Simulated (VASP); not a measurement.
Ni:

```
Ni
1.0
    -1.38372    1.38372    1.38372
     1.38372   -1.38372    1.38372
     1.38372    1.38372   -1.38372
Ni
1
Direct
  0.00000 0.00000 0.00000
```

This isn't the form of Ni at room conditions, which is fcc.

- Program: VASP 6.6.1
- Task: relaxation of cell and atoms
- Functional: PBE
- Potentials or basis: VASP PAW PBE potentials, release 64 (Ni)
- Cutoff: 600 eV
- k mesh: 22 × 22 × 22
- Occupations: gaussian, width 0.1 eV
- Spin: collinear spin, ferromagnetic start
- Starting moments: [0.59] μB

At the start: pressure 7.1 GPa; volume 10.60 Å³/atom.

**Question.** How do energy, volume and symmetry change on relaxing?

**Answer.** Over 3 steps the energy falls by 8.0 meV/atom and the volume is 10.97 Å³/atom (+3.5 %); space group Im-3m (No. 229, to 0.1 Å) before and after; moment 0.54 μB per cell.

The path:
| step | energy change (eV) | largest force (eV/Å) | pressure (GPa) | volume (Å³) |
| --- | --- | --- | --- | --- |
| 1 | 0.0000 | 0.0000 | 7.14 | 10.60 |
| 2 | -0.0012 | 0.0000 | -5.73 | 11.34 |
| 3 | -0.0080 | 0.0000 | 0.00 | 10.97 |

Final structure:
```
Ni
1.0
    -1.39981    1.39981    1.39981
     1.39981   -1.39981    1.39981
     1.39981    1.39981   -1.39981
Ni
1
Direct
  0.00000 0.00000 0.00000
```

Cost: the PBE cell relaxation behind this needed 1.7 min of wall time on one MPI rank of AMD EPYC 9R45 (Zen 5). Command: `mpirun -np 1 vasp_std > vasp.out`. The host was shared, so the time is rough.
